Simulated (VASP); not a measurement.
Set up this calculation in VASP 6.6.1, as the native input.

* Task: single point
* Functional: PBE
* Dispersion: D3(BJ)
* Potentials or basis: VASP PAW PBE potentials, release 64 (Si, Co)
* Cutoff: 520 eV
* k mesh: 12 × 12 × 1
* Occupations: methfessel-paxton, width 0.1 eV
* Spin: no spin polarisation
* Dipole correction: yes
* Further INCAR settings: ALGO = Normal; EDIFF = 1e-06; NBANDS = 26; NELMDL = -8

The structure of CoSi2 lies in POSCAR:

```
CoSi2
1.0
    3.9524619625      0.0000000000      0.0000000000
   -1.9762309813      3.4229324670      0.0000000000
    0.0000000000      0.0000000000     28.3592693546
Si Co
4 2
Direct
    1.0000000000      0.0000000000      0.6338004840
    0.3333333333      0.6666666667      0.6799708745
    0.6666666667      0.3333333333      0.7339042609
    1.0000000000      0.0000000000      0.7798964995
    0.6666666667      0.3333333333      0.6517386892
    0.3333333333      0.6666666667      0.7594816100
```

One way to write it, as run:

INCAR

```
PREC = Accurate
ENCUT = 520
EDIFF = 1E-6
ISMEAR = 1
SIGMA = 0.1
LREAL = False
LASPH = True
NELM = 120
ALGO = Normal
ISIF = 2
LWAVE = False
LCHARG = False
LDIPOL = True
IDIPOL = 3
DIPOL = 0.5 0.5 0.706
GGA = PE
IVDW = 12
NBANDS = 26
GGA_COMPAT = False
NELMDL = -8
```

KPOINTS

```
regular mesh
0
Gamma
  12 12 1
```

Potentials or basis: VASP PAW PBE potentials, release 64 (Si, Co).

Command:

```console
$ cat potpaw_PBE.64/Si/POTCAR potpaw_PBE.64/Co/POTCAR > POTCAR
$ mpirun -np 1 vasp_std > vasp.out
```

It gave:

```json
{
 "Largest force": "0.645 eV/Å",
 "Band gap on the k mesh": "zero (bands 17 and 18 overlap by 1.82 eV)",
 "Dispersion energy per atom": "-0.274 eV"
}
```

It took 7 min on 1 thread of Intel(R) Xeon(R) Processor (Emerald Rapids), with other jobs on the host, peak memory 0.53 GiB.
